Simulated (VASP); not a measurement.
# CO2 (Cmce) in VASP: single point with HSE06

Aim: the single point of CO2 with HSE06.

Program: VASP 6.6.1. These are calculated values, not measurements. Logs are shortened: lines on timing, memory, paths and dates and some standing lists are left out, and cuts for length are marked.

## (1) The cell of the first run

The structure is orthorhombic, space group Cmce (No. 64). The conventional cell has a = 5.286 Å, b = 4.760 Å, c = 6.427 Å, α = 90.00°, β = 90.00°, γ = 90.00°. C (site symmetry 2/m) has 2 O at 1.16 Å within 1.6 Å. Within 1.6 Å of O (site symmetry m) lie 1 C at 1.16 Å.

## (2) Single point, HSE06

The input, POSCAR:

```
CO2
1.0
    2.6429049853     -2.3798751837      0.0000000000
    2.6429049853      2.3798751837      0.0000000000
    0.0000000000      0.0000000000      6.4270279489
C O
2 4
Direct
    0.0000000000      0.0000000000      0.0000000000
    0.5000000000      0.5000000000      0.5000000000
    0.8037318635      0.1962681365      0.8928652631
    0.1962681365      0.8037318635      0.1071347369
    0.6962681365      0.3037318635      0.3928652631
    0.3037318635      0.6962681365      0.6071347369
```

The input, INCAR.step1:

```
  ALGO = Normal
  EDIFF = 1E-5
  ENCUT = 520
  GGA = PE
  ISIF = 2
  ISMEAR = 1
  LASPH = True
  LREAL = False
  LWAVE = True
  NBANDS = 25
  NELM = 80
  PREC = Accurate
  SIGMA = 0.5
```

The input, INCAR.step2:

```
  ALGO = Normal
  EDIFF = 1E-7
  ENCUT = 520
  GGA = PE
  HFSCREEN = 0.2079
  ISIF = 2
  ISMEAR = 1
  ISTART = 1
  LASPH = True
  LCHARG = True
  LELF = True
  LHFCALC = True
  LREAL = False
  LVHAR = True
  LWAVE = False
  NBANDS = 25
  NELM = 80
  PREC = Accurate
  PRECFOCK = Fast
  SIGMA = 0.5
```

The input, KPOINTS:

```
k-points
0
Gamma
  4 4 2
```

Potentials or basis: VASP PAW PBE potentials, release 64 (C, O).

Launch:

```bash
$ cat potpaw_PBE.64/C/POTCAR potpaw_PBE.64/O/POTCAR > POTCAR
$ cp INCAR.step1 INCAR
$ mpirun -np 1 vasp_std > vasp.out
$ cp INCAR.step2 INCAR
$ mpirun -np 1 vasp_std > vasp.out
```

OUTCAR:

```text
EDIFF = 1E-7
   ENCUT = 520
   GGA = PE
   HFSCREEN = 0.2079
   ISIF = 2
   ISMEAR = 1
   ISTART = 1
   LASPH = True
   LHFCALC = True
   LREAL = False
   NELM = 80
   PREC = Accurate
   PRECFOCK = Fast

 ion  position               nearest neighbor table
   1  0.000  0.000  0.000-   3 1.16   4 1.16
   2  0.500  0.500  0.500-   5 1.16   6 1.16
   3  0.804  0.196  0.893-   1 1.16
   4  0.196  0.804  0.107-   1 1.16
   5  0.696  0.304  0.393-   2 1.16
   6  0.304  0.696  0.607-   2 1.16

  LATTYP: Found a base centered orthorhombic cell.
 ALAT       =     4.7597503674
 B/A-ratio  =     1.1105225196
 C/A-ratio  =     1.3502867699

  Lattice vectors:

 A1 = (  -2.6429049853,  -2.3798751837,   0.0000000000)
 A2 = (   2.6429049853,  -2.3798751837,   0.0000000000)
 A3 = (   0.0000000000,   0.0000000000,   6.4270279489)

Analysis of symmetry for initial positions (statically):
=====================================================================
 Subroutine PRICEL returns:
 Original cell was already a primitive cell.

 Routine SETGRP: Setting up the symmetry group for a
 base centered orthorhombic supercell.

 Subroutine GETGRP returns: Found  8 space group operations
 (whereof  4 operations were pure point group operations)
 out of a pool of  8 trial point group operations.

The static configuration has the point symmetry C_2h.
 The point group associated with its full space group is D_2h.

Analysis of symmetry for dynamics (positions and initial velocities):
=====================================================================
 Subroutine PRICEL returns:
 Original cell was already a primitive cell.

 Routine SETGRP: Setting up the symmetry group for a
 base centered orthorhombic supercell.

 Subroutine GETGRP returns: Found  8 space group operations
 (whereof  4 operations were pure point group operations)
 out of a pool of  8 trial point group operations.

The dynamic configuration has the point symmetry C_2h.
 The point group associated with its full space group is D_2h.

 Subroutine INISYM returns: Found  8 space group operations
 (whereof  4 operations are pure point group operations),
 and found     1 'primitive' translations

----------------------------------------------------------------------------------------

                                     Primitive cell

  volume of cell :      80.8492

  direct lattice vectors                    reciprocal lattice vectors
     2.642904985 -2.379875184  0.000000000     0.189185764 -0.210095052  0.000000000
     2.642904985  2.379875184  0.000000000     0.189185764  0.210095052  0.000000000
     0.000000000  0.000000000  6.427027949     0.000000000  0.000000000  0.155592913

  length of vectors
     3.556508492  3.556508492  6.427027949     0.282721036  0.282721036  0.155592913

  position of ions in fractional coordinates (direct lattice)
     0.000000000  0.000000000  0.000000000
     0.500000000  0.500000000  0.500000000
     0.803731863  0.196268137  0.892865263
     0.196268137  0.803731863  0.107134737
     0.696268137  0.303731863  0.392865263
     0.303731863  0.696268137  0.607134737

  ion indices of the primitive-cell ions
   primitive index   ion index
                 1           1
                 2           2
                 3           3
                 4           4
                 5           5
                 6           6

----------------------------------------------------------------------------------------

 KPOINTS: k-points

Automatic generation of k-mesh.
 Grid dimensions read from file:
 generate k-points for:    4    4    2

 Generating k-lattice:

  Cartesian coordinates                     Fractional coordinates (reciprocal lattice)
     0.047296441 -0.052523763  0.000000000     0.250000000  0.000000000  0.000000000
     0.047296441  0.052523763  0.000000000     0.000000000  0.250000000  0.000000000
     0.000000000  0.000000000  0.077796456     0.000000000  0.000000000  0.500000000

  Length of vectors
     0.070680259  0.070680259  0.077796456

  Shift w.r.t. Gamma in fractional coordinates (k-lattice)
     0.000000000  0.000000000  0.000000000

 Subroutine IBZKPT returns following result:
 ===========================================

 Found     14 irreducible k-points:

 Following reciprocal coordinates:
            Coordinates               Weight
  0.000000  0.000000  0.000000      1.000000
  0.250000  0.000000  0.000000      4.000000
  0.500000  0.000000  0.000000      2.000000
  0.250000  0.250000  0.000000      2.000000
  0.500000  0.250000  0.000000      4.000000
 -0.250000  0.250000  0.000000      2.000000
  0.500000  0.500000  0.000000      1.000000
  0.000000  0.000000  0.500000      1.000000
  0.250000  0.000000  0.500000      4.000000
  0.500000  0.000000  0.500000      2.000000
  0.250000  0.250000  0.500000      2.000000
  0.500000  0.250000  0.500000      4.000000
 -0.250000  0.250000  0.500000      2.000000
  0.500000  0.500000  0.500000      1.000000
   k-points           NKPTS =     14   k-points in BZ     NKDIM =     32   number of bands    NBANDS=     25
   number of dos      NEDOS =    301   number of ions     NIONS =      6
   total plane-waves  NPLWV =  37632
   dimension x,y,z NGX =    28 NGY =   28 NGZ =   48
   dimension x,y,z NGXF=    56 NGYF=   56 NGZF=   96
   ions per type =               2   4
   NGX,Y,Z   is equivalent  to a cutoff of  13.09, 13.09, 12.42 a.u.
   NGXF,Y,Z  is equivalent  to a cutoff of  26.18, 26.18, 24.83 a.u.
 SYSTEM =  unknown system
   PREC   = accura    normal or accurate (medium, high low for compatibility)
   ISTART =      1    job   : 0-new  1-cont  2-samecut
   ICHARG =      0    charge: 1-file 2-atom 10-const
   ISPIN  =      1    spin polarized calculation?
   LNONCOLLINEAR =      F non collinear calculations
   LSORBIT =      F    spin-orbit coupling
   LASPH  =      T    aspherical Exc in radial PAW
   ENCUT  =  520.0 eV  38.22 Ry    6.18 a.u.   6.61  6.61 11.95*2*pi/ulx,y,z
   NELM   =     80;   NELMIN=  2; NELMDL=  0     # of ELM steps
   EDIFF  = 0.1E-06   stopping-criterion for ELM
   LREAL  =      F    real-space projection
   EDIFFG = 0.1E-05   stopping-criterion for IOM
   NSW    =      0    number of steps for IOM
   IBRION =     -1    ionic relax: 0-MD 1-quasi-New 2-CG
   NFREE  =      0    steps in history (QN), initial steepest desc. (CG)
   ISIF   =      2    stress and relaxation
   ISYM   =      3    0-nonsym 1-usesym 2-fastsym
   POTIM  = 0.5000    time-step for ionic-motion
   TEBEG  =    0.0;   TEEND  =   0.0 temperature during run
   PSTRESS=    0.0 pullay stress
   NELECT =      32.0000    total number of electrons
   NUPDOWN=      -1.0000    fix difference up-down
   EMIN   =  10.00;   EMAX   =-10.00  energy-range for DOS
   EFERMI =   0.00;   METHOD = LEGACY
   ISMEAR =     1;   SIGMA  =   0.50  broadening in eV -4-tet -1-fermi 0-gaus
   EFERMI_NEDOS =   21; number of points for ismear=-14 and -15
   IALGO  =     38    algorithm
   IMIX   =      1    mixing-type and parameters
     AMIX     =   0.40;   BMIX     =  1.00
     AMIX_MAG =   1.60;   BMIX_MAG =  1.00
  volume/ion in A,a.u.               =      13.47        90.93
  Fermi-wavevector in a.u.,A,eV,Ry     =   1.201986  2.271425 19.657304  1.444771
  Thomas-Fermi vector in A             =   2.337780
   LORBIT       =      0    0 simple, 1 ext, 2 COOP (PROOUT), +10 PAW based schemes
   GGA     = PE    functional components
   LHFCALC =     T    Hartree Fock is set to
   PRECFOCK=fast      Normal, Fast or Accurate (Low or Medium for compatibility)
   ENCUT4O =  -1.0   cutoff for four orbital integrals eV
   NKREDX  =     1    reduce k-point grid by
   NKREDY  =     1    reduce k-point grid by
   NKREDZ  =     1    reduce k-point grid by
   AEXX    =    0.2500 exact exchange contribution
   HFSCREEN=    0.2079 screening length (either q_TF or 0.3 A-1)
   HFSCREENC=   0.2079 screening length for correlation (either q_TF or 0.3 A-1)
   ENCUTFOCK=  -1.0 apply spherical cutoff to Coloumb kernel
   IVDW    =     0    specifies the selected vdW correction
   LEPSILON=     F    determine dielectric tensor
   LRPA    =     F    only Hartree local field effects (RPA)
 non-spin polarized calculation
 Methfessel and Paxton  Order N= 1 SIGMA  =   0.50
  energy-cutoff  :      520.00
  volume of cell :       80.85
 maximum number of plane-waves:      2196
 NGX is ok and might be reduce to    28

 number of electron      32.0000018 magnetization

 Free energy of the ion-electron system (eV)
  ---------------------------------------------------
  ext. energy  EPLUGINS =         0.00000000
  ---------------------------------------------------
  free energy    TOTEN  =       -56.68928760 eV

  energy without entropy =      -56.80885800  energy(sigma->0) =      -56.72914440

 E-fermi :  -4.1028     XC(G=0):  -6.8819

 val. band max:       -4.3411277975   @ k =   0.5000   0.2500   0.0000
 cond. band min:      -4.0584150819   @ k =   0.5000   0.5000   0.0000
 fundamental gap:      0.2827127156
 Fermi energy:        -4.1028203240

 k-point     1 :       0.0000    0.0000    0.0000
  band No.  band energies     occupation
      1     -26.9425      2.00000
      2     -26.7373      2.00000
      3     -25.5707      2.00000
      4     -25.4826      2.00000
      5     -10.0399      2.00000
      6     -10.0195      2.00000
[... 17 lines left out ...]
     24      13.5745      0.00000
     25      14.5948      0.00000

 k-point     2 :       0.2500    0.0000    0.0000
  band No.  band energies     occupation
      1     -26.8529      2.00000
      2     -26.7022      2.00000
      3     -25.5869      2.00000
      4     -25.5297      2.00000
      5     -10.3000      2.00000
      6     -10.0627      2.00000
[... 17 lines left out ...]
     24      12.2266      0.00000
     25      13.4112      0.00000

 k-point     3 :       0.5000    0.0000    0.0000
  band No.  band energies     occupation
      1     -26.7103      2.00000
      2     -26.7103      2.00000
      3     -25.5948      2.00000
      4     -25.5948      2.00000
      5     -10.2780      2.00000
      6     -10.2780      2.00000
[... 17 lines left out ...]
     24      11.5412      0.00000
     25      12.0525      0.00000

 k-point     4 :       0.2500    0.2500    0.0000
  band No.  band energies     occupation
      1     -26.8067      2.00000
      2     -26.6491      2.00000
      3     -25.5925      2.00000
      4     -25.5545      2.00000
      5     -10.2887      2.00000
      6     -10.1616      2.00000
[... 17 lines left out ...]
     24      12.9143      0.00000
     25      13.3318      0.00000

 k-point     5 :       0.5000    0.2500    0.0000
  band No.  band energies     occupation
      1     -26.6994      2.00000
      2     -26.6269      2.00000
      3     -25.6089      2.00000
      4     -25.6043      2.00000
      5     -10.4015      2.00000
      6     -10.2098      2.00000
[... 17 lines left out ...]
     24      11.8131      0.00000
     25      11.8397      0.00000

 k-point     6 :      -0.2500    0.2500    0.0000
  band No.  band energies     occupation
      1     -26.7474      2.00000
      2     -26.6854      2.00000
      3     -25.6062      2.00000
      4     -25.5691      2.00000
      5     -10.4257      2.00000
      6     -10.0558      2.00000
[... 17 lines left out ...]
     24      11.5440      0.00000
     25      11.6681      0.00000
[... 113 lines left out ...]
 k-point    11 :       0.2500    0.2500    0.5000
  band No.  band energies     occupation
      1     -26.7310      2.00000
      2     -26.7310      2.00000
      3     -25.5708      2.00000
      4     -25.5708      2.00000
      5     -10.3369      2.00000
      6     -10.3369      2.00000
[... 17 lines left out ...]
     24      12.6301      0.00000
     25      13.2083      0.00000

 k-point    12 :       0.5000    0.2500    0.5000
  band No.  band energies     occupation
      1     -26.6630      2.00000
      2     -26.6630      2.00000
      3     -25.6071      2.00000
      4     -25.6071      2.00000
      5     -10.2931      2.00000
      6     -10.2931      2.00000
[... 17 lines left out ...]
     24      11.0870      0.00000
     25      12.4113      0.00000

 k-point    13 :      -0.2500    0.2500    0.5000
  band No.  band energies     occupation
      1     -26.7158      2.00000
      2     -26.7158      2.00000
      3     -25.5886      2.00000
      4     -25.5886      2.00000
      5     -10.1004      2.00000
      6     -10.1004      2.00000
[... 17 lines left out ...]
     24      12.1874      0.00000
     25      12.2792      0.00000

 k-point    14 :       0.5000    0.5000    0.5000
  band No.  band energies     occupation
      1     -26.6145      2.00000
      2     -26.6145      2.00000
      3     -25.6200      2.00000
      4     -25.6200      2.00000
      5     -10.4221      2.00000
      6     -10.4221      2.00000
[... 17 lines left out ...]
     24      11.4454      0.00000
     25      11.5238      0.00000

------------------------ aborting loop because EDIFF is reached ----------------------------------------

  FORCE on cell =-STRESS in cart. coord.  units (eV):
  Direction    XX          YY          ZZ          XY          YZ          ZX
  --------------------------------------------------------------------------------------
  -------------------------------------------------------------------------------------
  Total        0.7479597      1.1789630      0.8731071      0.0000000      0.0000000      0.0000000
  in kB       14.8222058     23.3633354     17.3022340      0.0000000      0.0000000      0.0000000
  external PRESSURE =      18.4959251 kB  Pullay stress =       0.0000000 kB

 VOLUME and BASIS-vectors are now :
 -----------------------------------------------------------------------------
  energy-cutoff  :      520.00
  volume of cell :       80.85
      direct lattice vectors                 reciprocal lattice vectors
     2.642904985 -2.379875184  0.000000000     0.189185764 -0.210095052  0.000000000
     2.642904985  2.379875184  0.000000000     0.189185764  0.210095052  0.000000000
     0.000000000  0.000000000  6.427027949     0.000000000  0.000000000  0.155592913

 POSITION                                       TOTAL-FORCE (eV/Angst)
 -----------------------------------------------------------------------------------
      0.00000      0.00000      0.00000         0.000000      0.000000      0.000000
      2.64290      0.00000      3.21351        -0.000000     -0.000000      0.000000
      2.64290     -1.44569      5.73847        -0.000000      0.074336     -0.041863
      2.64290      1.44569      0.68856        -0.000000     -0.074336      0.041863
      2.64290     -0.93419      2.52496        -0.000000     -0.074336     -0.041863
      2.64290      0.93419      3.90207        -0.000000      0.074336      0.041863
 -----------------------------------------------------------------------------------
    total drift:                                0.000000      0.000001     -0.000000

  FREE ENERGIE OF THE ION-ELECTRON SYSTEM (eV)
  ---------------------------------------------------
  free  energy   TOTEN  =       -56.6892876016 eV

  energy  without entropy=      -56.8088579976  energy(sigma->0) =      -56.72914440
```

It took 12 min on 1 thread of Intel Xeon Platinum 8259CL at 2.50GHz (Skylake/Cascade Lake), shared host; peak memory 0.29 GiB.

Results:

```yaml
Free_energy: -56.6893 eV
Pressure: 1.8 GPa
Largest_force: 0.085 eV/Å
Band_gap_on_the_k_mesh: 8.34 eV (least direct gap 9.04 eV)
```

Forces in eV/Å, atoms in the order of the input:
```
C    0.000  0.000  0.000
C    0.000  0.000  0.000
O    0.000  0.074 -0.042
O    0.000 -0.074  0.042
O    0.000 -0.074 -0.042
O    0.000  0.074  0.042
```

Stress tensor (GPa, compression positive):
```
1.48 0.00 0.00
0.00 2.34 0.00
0.00 0.00 1.73
```

Caveat: the k points lie up to 0.49 Å⁻¹ apart; this functional lacks dispersion, which holds the molecules together, so the pressure and a relaxed volume are unreliable; the PAW data sets were made with another functional, which shifts forces and pressure a little. A k mesh can miss the band edges.

The gap in the log of VASP goes by the Fermi energy; the results here count the filled bands.